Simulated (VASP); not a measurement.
# BaMgSO (P4/nmm) in VASP: single point with PBE

Aim: the single point of BaMgSO with PBE.

Everything below comes from runs of VASP 6.6.1. Logs are shortened: lines on timing, memory, paths and dates and some standing lists are left out, and cuts for length are marked.

## (1) The cell of the first run

It takes space group P4/nmm (No. 129, tetragonal). Conventional cell: a = 3.698 Å, b = 3.698 Å, c = 10.924 Å, α = 90.00°, β = 90.00°, γ = 90.00°. Ba (site symmetry 4mm) has 5 O at 2.64 to 3.28 Å and 1 S at 2.85 Å within 3.5 Å. Within 2.9 Å of O (site symmetry 4mm) lie 1 Mg at 2.18 Å and 4 Ba at 2.64 Å. Within 2.9 Å of Mg (site symmetry 4mm) lie 1 O at 2.18 Å and 5 S at 2.61 to 2.63 Å. S (site symmetry 4mm) has 5 Mg at 2.61 to 2.63 Å and 1 Ba at 2.85 Å and 8 S at 3.49 to 3.70 Å and 4 O at 3.60 Å within 3.7 Å.

## (2) Single point, PBE

Contents of INCAR:

```
SYSTEM = BaMgSO
PREC     = Accurate       ! precision mode
ENCUT    = 520            ! plane-wave cutoff, eV
EDIFF    = 1E-6           ! SCF threshold, eV
ISMEAR   = 0              ! smearing method
SIGMA    = 0.03           ! smearing width, eV
LREAL    = .False.        ! projectors in reciprocal space
LASPH    = .True.         ! aspherical terms in the spheres
NELM     = 120            ! most SCF steps
ALGO     = Normal         ! electronic algorithm
ISIF     = 2              ! what is computed and relaxed
LWAVE    = .False.        ! write WAVECAR
LCHARG   = .True.         ! write CHGCAR
GGA      = PE             ! functional
LELF     = .True.         ! ELF
LVHAR    = .True.       
NBANDS   = 34             ! bands
GGA_COMPAT= .False.
```

Contents of KPOINTS:

```
Automatic mesh
0
Gamma
  8 8 4
  0 0 0
```

Contents of POSCAR:

```
BaMgSO
1.0
    3.6978438769      0.0000000000      0.0000000000
    0.0000000000      3.6978438769      0.0000000000
    0.0000000000      0.0000000000     10.9239423258
Ba O Mg S
2 2 2 2
Direct
    0.0000000000      0.0000000000      0.0021769111
    0.5000000000      0.5000000000      0.2682540135
    0.5000000000      0.5000000000     -0.0318850605
    0.0000000000      1.0000000000      0.3023159851
    1.0000000000      1.0000000000      0.5016970926
    0.5000000000      0.5000000000      0.7687338320
    0.5000000000      0.5000000000      0.5294560556
    1.0000000000      1.0000000000      0.7409748690
```

Potentials or basis: VASP PAW PBE potentials, release 64 (Ba_sv, O, Mg, S).

Launch:

```sh
$ cat potpaw_PBE.64/Ba_sv/POTCAR potpaw_PBE.64/O/POTCAR potpaw_PBE.64/Mg/POTCAR potpaw_PBE.64/S/POTCAR > POTCAR
$ mpirun -np 1 vasp_std > vasp.out
```

OUTCAR:

```text
SYSTEM = BaMgSO
   PREC = Accurate
   ENCUT = 520
   EDIFF = 1E-6
   ISMEAR = 0
   LREAL = .False.
   LASPH = .True.
   NELM = 120
   ISIF = 2
   GGA = PE

 ion  position               nearest neighbor table
   1  0.000  0.000  0.002-   3 2.64   3 2.64   3 2.64   3 2.64   8 2.85   4 3.28   6 3.65   6 3.65
                             6 3.65   6 3.65   2 3.91   2 3.91   2 3.91   2 3.91
   2  0.500  0.500  0.268-   4 2.64   4 2.64   4 2.64   4 2.64   7 2.85   3 3.28   5 3.65   5 3.65
                             5 3.65   5 3.65   1 3.91   1 3.91   1 3.91   1 3.91
   3  0.500  0.500  0.968-   6 2.18   1 2.64   1 2.64   1 2.64   1 2.64   2 3.28
   4  0.000  0.000  0.302-   5 2.18   2 2.64   2 2.64   2 2.64   2 2.64   1 3.28
   5  0.000  0.000  0.502-   4 2.18   8 2.61   7 2.63   7 2.63   7 2.63   7 2.63   2 3.65   2 3.65
                             2 3.65   2 3.65
   6  0.500  0.500  0.769-   3 2.18   7 2.61   8 2.63   8 2.63   8 2.63   8 2.63   1 3.65   1 3.65
                             1 3.65   1 3.65
   7  0.500  0.500  0.529-   6 2.61   5 2.63   5 2.63   5 2.63   5 2.63   2 2.85
   8  0.000  0.000  0.741-   5 2.61   6 2.63   6 2.63   6 2.63   6 2.63   1 2.85

  LATTYP: Found a simple tetragonal cell.
 ALAT       =     3.6978438769
 C/A-ratio  =     2.9541383275

  Lattice vectors:

 A1 = (   3.6978438769,   0.0000000000,   0.0000000000)
 A2 = (   0.0000000000,   3.6978438769,   0.0000000000)
 A3 = (   0.0000000000,   0.0000000000,  10.9239423258)

Analysis of symmetry for initial positions (statically):
=====================================================================
 Subroutine PRICEL returns:
 Original cell was already a primitive cell.

 Routine SETGRP: Setting up the symmetry group for a
 simple tetragonal supercell.

 Subroutine GETGRP returns: Found 16 space group operations
 (whereof  8 operations were pure point group operations)
 out of a pool of 16 trial point group operations.

The static configuration has the point symmetry C_4v.
 The point group associated with its full space group is D_4h.

Analysis of symmetry for dynamics (positions and initial velocities):
=====================================================================
 Subroutine PRICEL returns:
 Original cell was already a primitive cell.

 Routine SETGRP: Setting up the symmetry group for a
 simple tetragonal supercell.

 Subroutine GETGRP returns: Found 16 space group operations
 (whereof  8 operations were pure point group operations)
 out of a pool of 16 trial point group operations.

The dynamic configuration has the point symmetry C_4v.
 The point group associated with its full space group is D_4h.

 Subroutine INISYM returns: Found 16 space group operations
 (whereof  8 operations are pure point group operations),
 and found     1 'primitive' translations

----------------------------------------------------------------------------------------

                                     Primitive cell

  volume of cell :     149.3745

  direct lattice vectors                    reciprocal lattice vectors
     3.697843877  0.000000000  0.000000000     0.270427858  0.000000000  0.000000000
     0.000000000  3.697843877  0.000000000     0.000000000  0.270427858  0.000000000
     0.000000000  0.000000000 10.923942326     0.000000000  0.000000000  0.091542043

  length of vectors
     3.697843877  3.697843877 10.923942326     0.270427858  0.270427858  0.091542043

  position of ions in fractional coordinates (direct lattice)
     0.000000000  0.000000000  0.002176911
     0.500000000  0.500000000  0.268254013
     0.500000000  0.500000000  0.968114939
     0.000000000  0.000000000  0.302315985
     0.000000000  0.000000000  0.501697093
     0.500000000  0.500000000  0.768733832
     0.500000000  0.500000000  0.529456056
     0.000000000  0.000000000  0.740974869

  ion indices of the primitive-cell ions
   primitive index   ion index
                 1           1
                 2           2
                 3           3
                 4           4
                 5           5
                 6           6
                 7           7
                 8           8

----------------------------------------------------------------------------------------

 KPOINTS: Automatic mesh

Automatic generation of k-mesh.
 Grid dimensions read from file:
 generate k-points for:    8    8    4

 Generating k-lattice:

  Cartesian coordinates                     Fractional coordinates (reciprocal lattice)
     0.033803482  0.000000000  0.000000000     0.125000000  0.000000000  0.000000000
     0.000000000  0.033803482  0.000000000     0.000000000  0.125000000  0.000000000
     0.000000000  0.000000000  0.022885511     0.000000000  0.000000000  0.250000000

  Length of vectors
     0.033803482  0.033803482  0.022885511

  Shift w.r.t. Gamma in fractional coordinates (k-lattice)
     0.000000000  0.000000000  0.000000000

 Subroutine IBZKPT returns following result:
 ===========================================

 Found     45 irreducible k-points:

 Following reciprocal coordinates:
            Coordinates               Weight
  0.000000  0.000000  0.000000      1.000000
  0.125000  0.000000  0.000000      4.000000
  0.250000  0.000000  0.000000      4.000000
  0.375000  0.000000  0.000000      4.000000
  0.500000  0.000000  0.000000      2.000000
  0.125000  0.125000  0.000000      4.000000
[... 16 lines left out ...]
  0.375000  0.125000  0.250000     16.000000
  0.500000  0.125000  0.250000      8.000000
 [... further k-points ...]
   k-points           NKPTS =     45   k-points in BZ     NKDIM =     45   number of bands    NBANDS=     34
   number of dos      NEDOS =    301   number of ions     NIONS =      8
   total plane-waves  NPLWV =  65856
   dimension x,y,z NGX =    28 NGY =   28 NGZ =   84
   dimension x,y,z NGXF=    56 NGYF=   56 NGZF=  168
   ions per type =               2   2   2   2
   NGX,Y,Z   is equivalent  to a cutoff of  12.59, 12.59, 12.78 a.u.
   NGXF,Y,Z  is equivalent  to a cutoff of  25.18, 25.18, 25.57 a.u.
 SYSTEM =  BaMgSO
   PREC   = accura    normal or accurate (medium, high low for compatibility)
   ISTART =      0    job   : 0-new  1-cont  2-samecut
   ICHARG =      2    charge: 1-file 2-atom 10-const
   ISPIN  =      1    spin polarized calculation?
   LNONCOLLINEAR =      F non collinear calculations
   LSORBIT =      F    spin-orbit coupling
   LASPH  =      T    aspherical Exc in radial PAW
   ENCUT  =  520.0 eV  38.22 Ry    6.18 a.u.   6.88  6.88 20.31*2*pi/ulx,y,z
   NELM   =    120;   NELMIN=  2; NELMDL= -5     # of ELM steps
   EDIFF  = 0.1E-05   stopping-criterion for ELM
   LREAL  =      F    real-space projection
   EDIFFG = 0.1E-04   stopping-criterion for IOM
   NSW    =      0    number of steps for IOM
   IBRION =     -1    ionic relax: 0-MD 1-quasi-New 2-CG
   NFREE  =      0    steps in history (QN), initial steepest desc. (CG)
   ISIF   =      2    stress and relaxation
   ISYM   =      2    0-nonsym 1-usesym 2-fastsym
   POTIM  = 0.5000    time-step for ionic-motion
   TEBEG  =    0.0;   TEEND  =   0.0 temperature during run
   PSTRESS=    0.0 pullay stress
   NELECT =      48.0000    total number of electrons
   NUPDOWN=      -1.0000    fix difference up-down
   EMIN   =  10.00;   EMAX   =-10.00  energy-range for DOS
   EFERMI =   0.00;   METHOD = LEGACY
   ISMEAR =     0;   SIGMA  =   0.03  broadening in eV -4-tet -1-fermi 0-gaus
   EFERMI_NEDOS =   21; number of points for ismear=-14 and -15
   IALGO  =     38    algorithm
   IMIX   =      4    mixing-type and parameters
     AMIX     =   0.40;   BMIX     =  1.00
     AMIX_MAG =   1.60;   BMIX_MAG =  1.00
  volume/ion in A,a.u.               =      18.67       126.00
  Fermi-wavevector in a.u.,A,eV,Ry     =   1.121320  2.118988 17.107414  1.257359
  Thomas-Fermi vector in A             =   2.257973
   LORBIT       =      0    0 simple, 1 ext, 2 COOP (PROOUT), +10 PAW based schemes
   GGA     = PE    functional components
   LHFCALC =     F    Hartree Fock is set to
   AEXX    =    0.0000 exact exchange contribution
   IVDW    =     0    specifies the selected vdW correction
   LEPSILON=     F    determine dielectric tensor
   LRPA    =     F    only Hartree local field effects (RPA)
 non-spin polarized calculation
 Gauss-broadening in eV      SIGMA  =   0.03
  energy-cutoff  :      520.00
  volume of cell :      149.37
 maximum number of plane-waves:      4054
 NGX is ok and might be reduce to    28
   NGX = 13   NGY = 13   NGZ = 41

 number of electron      47.9999997 magnetization

 Free energy of the ion-electron system (eV)
  ---------------------------------------------------
  ext. energy  EPLUGINS =         0.00000000
  ---------------------------------------------------
  free energy    TOTEN  =       -39.91725734 eV

  energy without entropy =      -39.91725734  energy(sigma->0) =      -39.91725734

 E-fermi :   3.4417     XC(G=0):  -9.8320

 val. band max:        3.2446266091   @ k =   0.0000   0.0000   0.0000
 cond. band min:       4.8497317164   @ k =   0.0000   0.0000   0.0000
 fundamental gap:      1.6051051072
 Fermi energy:         3.4416765560

 k-point     1 :       0.0000    0.0000    0.0000
  band No.  band energies     occupation
      1     -23.3233      2.00000
      2     -23.1610      2.00000
      3     -12.8662      2.00000
      4     -12.7761      2.00000
      5      -9.7149      2.00000
      6      -8.8626      2.00000
[... 26 lines left out ...]
     33       9.3084      0.00000
     34       9.5725      0.00000

 k-point     2 :       0.1250    0.0000    0.0000
  band No.  band energies     occupation
      1     -23.2928      2.00000
      2     -23.1415      2.00000
      3     -12.9654      2.00000
      4     -12.8755      2.00000
      5      -9.6714      2.00000
      6      -8.8603      2.00000
[... 26 lines left out ...]
     33       9.6260      0.00000
     34       9.7516      0.00000
[... 775 lines left out ...]
     33      10.0580      0.00000
     34      10.2082      0.00000

 k-point    24 :       0.5000    0.1250    0.2500
  band No.  band energies     occupation
      1     -23.0457      2.00000
      2     -23.0457      2.00000
      3     -13.4328      2.00000
      4     -13.4328      2.00000
      5      -9.0481      2.00000
      6      -9.0481      2.00000
[... 26 lines left out ...]
     33      10.2473      0.00000
     34      10.2735      0.00000

 [... further k-points ...]

------------------------ aborting loop because EDIFF is reached ----------------------------------------

  FORCE on cell =-STRESS in cart. coord.  units (eV):
  Direction    XX          YY          ZZ          XY          YZ          ZX
  --------------------------------------------------------------------------------------
  -------------------------------------------------------------------------------------
  Total        6.0820427      6.0820427      3.4265494      0.0000000      0.0000000     -0.0000000
  in kB       65.2354269     65.2354269     36.7528517      0.0000000      0.0000000     -0.0000000
  external PRESSURE =      55.7412352 kB  Pullay stress =       0.0000000 kB

 VOLUME and BASIS-vectors are now :
 -----------------------------------------------------------------------------
  energy-cutoff  :      520.00
  volume of cell :      149.37
      direct lattice vectors                 reciprocal lattice vectors
     3.697843877  0.000000000  0.000000000     0.270427858  0.000000000  0.000000000
     0.000000000  3.697843877  0.000000000     0.000000000  0.270427858  0.000000000
     0.000000000  0.000000000 10.923942326     0.000000000  0.000000000  0.091542043

 POSITION                                       TOTAL-FORCE (eV/Angst)
 -----------------------------------------------------------------------------------
      0.00000      0.00000      0.02378        -0.000000     -0.000000      0.159938
      1.84892      1.84892      2.93039         0.000000      0.000000     -0.159938
      1.84892      1.84892     10.57563         0.000000      0.000000     -0.103660
      0.00000      0.00000      3.30248        -0.000000     -0.000000      0.103660
      0.00000      0.00000      5.48051        -0.000000      0.000000     -0.002326
      1.84892      1.84892      8.39760        -0.000000     -0.000000      0.002326
      1.84892      1.84892      5.78375        -0.000000      0.000000      0.125505
      0.00000      0.00000      8.09437        -0.000000     -0.000000     -0.125505
 -----------------------------------------------------------------------------------
    total drift:                                0.000000      0.000000     -0.000041

  FREE ENERGIE OF THE ION-ELECTRON SYSTEM (eV)
  ---------------------------------------------------
  free  energy   TOTEN  =       -39.9172573381 eV

  energy  without entropy=      -39.9172573381  energy(sigma->0) =      -39.91725734
```

Wall time 4.1 min (1 thread of AMD EPYC 7R43 (Zen 3), shared host); peak memory 0.35 GiB.

What came out:

- Free energy: -39.9173 eV
- Pressure: 5.6 GPa
- Largest force: 0.160 eV/Å
- Band gap on the k mesh: 1.61 eV

Forces on the atoms (eV/Å):
```
Ba   0.000  0.000  0.160
Ba   0.000  0.000 -0.160
O    0.000  0.000 -0.104
O    0.000  0.000  0.104
Mg   0.000  0.000 -0.002
Mg   0.000  0.000  0.002
S    0.000  0.000  0.126
S    0.000  0.000 -0.126
```

Stress tensor (GPa, compression positive):
```
6.52 0.00 0.00
0.00 6.52 0.00
0.00 0.00 3.68
```

Levels at points of the mesh, in eV from the valence-band top:
| k point | band 20 | band 21 | band 22 | band 23 | band 24 | band 25 | band 26 | band 27 | band 28 | band 29 |
| --- | --- | --- | --- | --- | --- | --- | --- | --- | --- | --- |
| (0.00, 0.00, 0.00) | -0.79 | -0.79 | -0.38 | 0.00 | 0.00 | 1.61 | 2.75 | 3.03 | 3.79 | 4.97 |
| (0.50, 0.00, 0.00) | -2.02 | -0.87 | -0.87 | -0.31 | -0.31 | 3.37 | 3.37 | 5.43 | 5.43 | 5.77 |
| (0.50, 0.50, 0.00) | -1.15 | -0.81 | -0.81 | -0.62 | -0.62 | 2.11 | 2.11 | 3.80 | 3.80 | 5.73 |
| (0.00, 0.00, 0.50) | -0.93 | -0.84 | -0.84 | -0.02 | -0.02 | 1.61 | 2.72 | 3.53 | 4.05 | 4.15 |
| (0.50, 0.00, 0.50) | -2.32 | -0.59 | -0.59 | -0.31 | -0.31 | 3.50 | 3.50 | 5.26 | 5.26 | 5.89 |
| (0.50, 0.50, 0.50) | -1.32 | -0.78 | -0.78 | -0.60 | -0.60 | 2.32 | 2.32 | 4.32 | 4.32 | 4.63 |

Caveat: the cell stands under pressure; spin-orbit coupling is left out, which moves the levels of the heavy elements. A k mesh can miss the band edges.
